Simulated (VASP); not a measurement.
A run of VASP 6.6.1 is set up as follows.

File INCAR:

```
PREC = Accurate
ENCUT = 520
EDIFF = 1E-6
ISMEAR = 0
SIGMA = 0.01
LREAL = Auto
LASPH = True
NELM = 80
ALGO = Normal
ISIF = 2
LWAVE = False
LCHARG = False
GGA = PE
IBRION = 2
NSW = 65
EDIFFG = -0.025
LUSENCCL = False
```

The input KPOINTS:

```
Automatic mesh
0
Gamma
  2 2 2
  0.5 0.5 0.5
```

File POSCAR:

```
Si19C18
1.0
    4.6379047771      2.6776955715     -5.0742922873
    0.0000000000     -5.3553911431     -5.0742922873
   -4.6379047771      2.6776955715     -5.0742922873
Si C
19 18
Direct
    0.9445838754      0.2779172088      0.2779172088
    0.9445838754      0.9445838754      0.6112505421
    0.2779172088      0.2779172088      0.9445838754
    0.6112505421      0.2779172088      0.6112505421
    0.2779172088      0.9445838754      0.2779172088
    0.9445838754      0.6112505421      0.9445838754
    0.2779172088      0.6112505421      0.6112505421
    0.6112505421      0.9445838754      0.9445838754
    0.6112505421      0.6112505421      0.2779172088
    0.8858019354      0.2178914468      0.8855575589
    0.8932823869      0.8808235915      0.2306504513
    0.2223616532      0.2223616532      0.5556949865
    0.5556949865      0.2223616532      0.2223616532
    0.2218594907      0.8908581049      0.8847561878
    0.8890283199      0.5556949865      0.5556949865
    0.2223616532      0.5556949865      0.2223616532
    0.5556949865      0.8890283199      0.5556949865
    0.5556949865      0.5556949865      0.8890283199
    0.9406436498      0.9407093190      0.9361361706
    0.8295105130      0.1481815761      0.1461648033
    0.8193050135      0.8193050135      0.4859716801
    0.1577355786      0.1466837181      0.8323708202
    0.4859716801      0.1526383468      0.4859716801
    0.1585944418      0.8223231145      0.1550615413
    0.8193050135      0.4859716801      0.8193050135
    0.1526383468      0.4859716801      0.4859716801
    0.4859716801      0.8193050135      0.8193050135
    0.4859716801      0.4859716801      0.1526383468
    0.0970827912      0.4304161246      0.0970827912
    0.0970827912      0.0970827912      0.4304161246
    0.4304161246      0.4304161246      0.7637494579
    0.7637494579      0.4304161246      0.4304161246
    0.4304161246      0.0970827912      0.0970827912
    0.0939256465      0.7587173376      0.7625865183
    0.4304161246      0.7637494579      0.4304161246
    0.7607027328      0.0875187341      0.7687444785
    0.7745695275      0.7580016132      0.0859976629
```

Potentials or basis: VASP PAW PBE potentials, release 64 (Si, C).

Launch:

```console
$ cat potpaw_PBE.64/Si/POTCAR potpaw_PBE.64/C/POTCAR > POTCAR
$ mpirun -np 1 vasp_std > vasp.out
```

Question: What does it give for the energy gained by relaxing?

Answer: 112.2 meV/atom.

Question: Estimate the band gap on the k mesh.

Answer: 0.28 eV.

Stress tensor (GPa, compression positive):
```
8.81 0.00 0.00
0.00 8.82 0.00
0.00 0.00 7.69
```

Caveat: the cell differs from its parent crystal (with an interstitial atom).

Cost: the PBE relaxation behind this (37 atoms in its input) took 8.1 min of wall time on one NVIDIA H100 GPU, with one MPI rank of Intel Xeon Platinum 8481C (Sapphire Rapids). The host and GPU were shared with other jobs.
